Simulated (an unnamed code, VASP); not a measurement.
**CrO2 in VASP and in the unnamed code**

```
CELL_PARAMETERS angstrom
2.59923 0.00000 0.00000
-1.29962 2.25100 0.00000
0.00000 0.00000 28.81477
ATOMIC_POSITIONS crystal
Cr 0.33333 0.66667 0.31234
O 0.66667 0.33333 0.35208
O 0.66667 0.33333 0.27260
```

Alike in both runs: task single point; functional r2SCAN; k mesh 12 × 12 × 1; no spin polarisation.

|  | VASP | unnamed code |
| --- | --- | --- |
| version | VASP 6.6.1 | unnamed code |
| potentials or method | VASP PAW PBE potentials, release 64 (Cr_sv, O) | plane waves, PAW |
| plane-wave cutoff (eV) | 580 | 500 |
| occupations | gaussian, width 0.01 eV | fixed |
| valence electrons in the cell | 26 | 26 |

|  | VASP | unnamed code | unnamed code less VASP |
| --- | --- | --- | --- |
| gap on the k mesh at the Fermi level (eV) | 0.42 | 0.43 | +0.009 |
| rms of the force components (eV/Å) | 0.014 | 0.000 | -0.0132 |

VASP's potentials were made for PBE, not for r2SCAN. Atom by atom the forces differ by 0.013 eV/Å (rms over components).

Run times:

|  | VASP | unnamed code |
| --- | --- | --- |
| wall time | not given | 7.3 s |
| run on | 1 core | 2 threads |
| processor | AMD EPYC 7R43 (Zen 3) | AMD EPYC 7R13 (Zen 3) |
| launch command | `mpirun -np 1 vasp_std > vasp.out` | `dft run input.yaml --threads 2 --pin off --max-ram 29491MiB --backend cpu --events-out ev --progress --plain --runs-dir out` |

Each run was timed once on a host shared with other jobs, which can slow it. A time includes anything else that the run computed. The unnamed code was a development build.
